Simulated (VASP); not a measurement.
A run of VASP 6.6.1 is set up as follows.

The input INCAR:

```
ALGO     = Normal         # electronic algorithm
EDIFF    = 1E-6           # SCF threshold, eV
ENCUT    = 500            # plane-wave cutoff, eV
GGA      = PE             # functional
GGA_COMPAT= False        
ISIF     = 2              # what is computed and relaxed
ISMEAR   = 0              # smearing method
LASPH    = True           # aspherical terms in the spheres
LCHARG   = False          # write CHGCAR
LREAL    = False          # projectors in reciprocal space
LWAVE    = False          # write WAVECAR
NBANDS   = 16             # bands
NELM     = 120            # most SCF steps
PREC     = Accurate       # precision mode
SIGMA    = 0.1            # smearing width, eV
```

KPOINTS

```
k-points
0
Gamma
  20 20 20
```

The input POSCAR:

```
GaSb
1.0
    0.0000000000      3.0590000000      3.0590000000
    3.0590000000      0.0000000000      3.0590000000
    3.0590000000      3.0590000000      0.0000000000
Ga Sb
1 1
Direct
    0.0000000000      0.0000000000      0.0000000000
    0.2500000000      0.2500000000      0.2500000000
```

Potentials or basis: VASP PAW PBE potentials, release 64 (Ga_d, Sb).

Command:

```sh
$ cat potpaw_PBE.64/Ga_d/POTCAR potpaw_PBE.64/Sb/POTCAR > POTCAR
$ mpirun -np 1 vasp_std > vasp.out
```

Question: Predict the band gap on the k mesh.

Answer: 0.04 eV.

Question: Estimate the pressure.

Answer: 2.4 GPa.

Caveat: the smearing spreads over this small gap; semilocal functionals underestimate gaps, and a narrow one can read as zero; spin-orbit coupling is left out, which moves the levels of the heavy elements. A k mesh can miss the band edges.

Time and hardware: the PBE single point behind this (2 atoms in its input) took 3.5 min of wall time on one MPI rank of AMD EPYC (Zen 3). The host was shared, so the time is rough.
